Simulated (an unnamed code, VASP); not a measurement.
**Si in VASP and in the unnamed code**

```
Si
1.0
     0.00000    2.73505    2.73505
     2.73505    0.00000    2.73505
     2.73505    2.73505    0.00000
Si
2
Direct
  0.00000 0.00000 0.00000
  0.25000 0.25000 0.25000
```

Alike in both runs: functional PBE; k mesh 8 × 8 × 8; occupations gaussian, width 0.02 eV; no spin polarisation.

The unnamed code relaxed the structure, and its values are those at the end. VASP's run is a single point on that final structure, the one shown.

|  | VASP | unnamed code |
| --- | --- | --- |
| version | VASP 6.6.1 | unnamed code |
| potentials or method | VASP PAW PBE potentials, release 64 (Si) | scalar-relativistic, plane waves, PAW |
| plane-wave cutoff (eV) | 500 | 420 |
| valence electrons in the cell | 8 | 8 |

```csv
,VASP,unnamed code,unnamed code less VASP
gap on the k mesh at the Fermi level (eV),0.65,0.65,-0.003
least direct gap on the mesh (eV),2.56,2.55,-0.005
pressure (GPa),-0.1,0.0,+0.08
```

With one functional, cell and mesh, what is left measures potentials, basis and numerics.

How long it took:

- unnamed code: 1.9 s of wall time on 4 threads of an Intel Xeon at 2.7 GHz, started by `dft run input.yaml --threads 4 --pin off --max-ram 10240MiB --backend cpu --events-out ev --progress --plain --runs-dir out`.

Each run was timed once on a shared host, so it is rough. The unnamed code's time covers its whole relaxation, of 4 steps. The unnamed code was a development build.
